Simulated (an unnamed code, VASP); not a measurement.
In2Sb in VASP and in the unnamed code

Contents of POSCAR:

```
In2Sb
1.0
    5.4154617306      0.0000000000      0.0000000000
   -2.7077308653      4.6899274319      0.0000000000
    0.0000000000      0.0000000000      6.4473186209
In Sb
4 2
Direct
    0.6666666667      0.3333333333      0.2500000000
    0.3333333333      0.6666666667      0.7500000000
    0.0000000000      0.0000000000      0.5000000000
    0.0000000000      0.0000000000      0.0000000000
    0.6666666667      0.3333333333      0.7500000000
    0.3333333333      0.6666666667      0.2500000000
```

The input INCAR.step1:

```
SYSTEM = In2Sb
ALGO     = Normal         ! electronic algorithm
EDIFF    = 1E-5           ! SCF threshold, eV
ENCUT    = 550            ! plane-wave cutoff, eV
GGA      = PE             ! functional
GGA_COMPAT= .FALSE.      
ISMEAR   = 0              ! smearing method
LASPH    = .TRUE.         ! aspherical terms in the spheres
LCHARG   = .FALSE.        ! write CHGCAR
LREAL    = .FALSE.        ! projectors in reciprocal space
LWAVE    = .TRUE.         ! write WAVECAR
NBANDS   = 40             ! bands
NELM     = 120            ! most SCF steps
PREC     = Accurate       ! precision mode
SIGMA    = 0.15           ! smearing width, eV
```

Contents of INCAR.step2:

```
SYSTEM = In2Sb
ALGO     = Normal         ! electronic algorithm
EDIFF    = 1E-6           ! SCF threshold, eV
ENCUT    = 550            ! plane-wave cutoff, eV
GGA_COMPAT= .FALSE.      
ISIF     = 2              ! what is computed and relaxed
ISMEAR   = 0              ! smearing method
ISTART   = 1            
LASPH    = .TRUE.         ! aspherical terms in the spheres
LCHARG   = .FALSE.        ! write CHGCAR
LMIXTAU  = .TRUE.       
LREAL    = .FALSE.        ! projectors in reciprocal space
LWAVE    = .FALSE.        ! write WAVECAR
METAGGA  = R2SCAN         ! meta-GGA
NBANDS   = 40             ! bands
NELM     = 120            ! most SCF steps
PREC     = Accurate       ! precision mode
SIGMA    = 0.15           ! smearing width, eV
```

File KPOINTS:

```
k-points
0
G
  12 12 8
  0 0 0
```

Input for the unnamed code:

```yaml
crystal:
  lattice:
    - [5.4154617306, 0.0, 0.0]
    - [-2.7077308653, 4.689927432, 0.0]
    - [0.0, 0.0, 6.4473186173]
  atoms:
    - { symbol: In, position: [0.6666666667, 0.3333333333, 0.25] }
    - { symbol: In, position: [0.3333333333, 0.6666666667, 0.75] }
    - { symbol: In, position: [0.0, 0.0, 0.5] }
    - { symbol: In, position: [0.0, 0.0, 0.0] }
    - { symbol: Sb, position: [0.6666666667, 0.3333333333, 0.75] }
    - { symbol: Sb, position: [0.3333333333, 0.6666666667, 0.25] }
basis:
  ecutwfc: 500
kpoints:
  mp_grid: { grid: [12, 12, 8] }
hamiltonian:
  xc: r2scan
scf:
  occupations: { method: gaussian, width: 0.15 }
output:
  forces: true
  stress: true
  eigenvalues: true
```

Alike in both runs: task single point; functional r2SCAN; k mesh 12 × 12 × 8; occupations gaussian, width 0.15 eV; no spin polarisation.

|  | VASP | unnamed code |
| --- | --- | --- |
| version | VASP 6.6.1 | unnamed code |
| potentials or method | VASP PAW PBE potentials, release 64 (In_d, Sb) | scalar-relativistic, plane waves, PAW |
| plane-wave cutoff (eV) | 550 | 500 |
| valence electrons in the cell | 62 | 82 |

```tsv
	VASP	unnamed code	unnamed code less VASP
gap on the k mesh at the Fermi level (eV)	none	none	-
pressure (GPa)	0.0	0.0	-0.01
traceless stress, the component that is largest in VASP (GPa)	-0.26	-0.26	0.000
```

VASP's potentials were made for PBE, not for r2SCAN. A gap of «none» marks a metal or a gap that the smearing closes. VASP's potentials hold 62 valence electrons a cell and the unnamed code's 82, so a difference there can come from the potentials and not from the codes.

Spin-orbit coupling is off throughout.

How long it took:

- unnamed code: 32 s of wall time on 2 threads of an AMD EPYC 7R43 (Zen 3), started by `dft run input.yaml --threads 2 --pin off --max-ram 5120MiB --backend cpu --events-out ev --progress --plain --runs-dir out`.

Each time is that of a single run on a host shared with other jobs, which can slow it. A run may also have computed things that aren't shown. The unnamed code was a development build. These times show the scale of the cost.
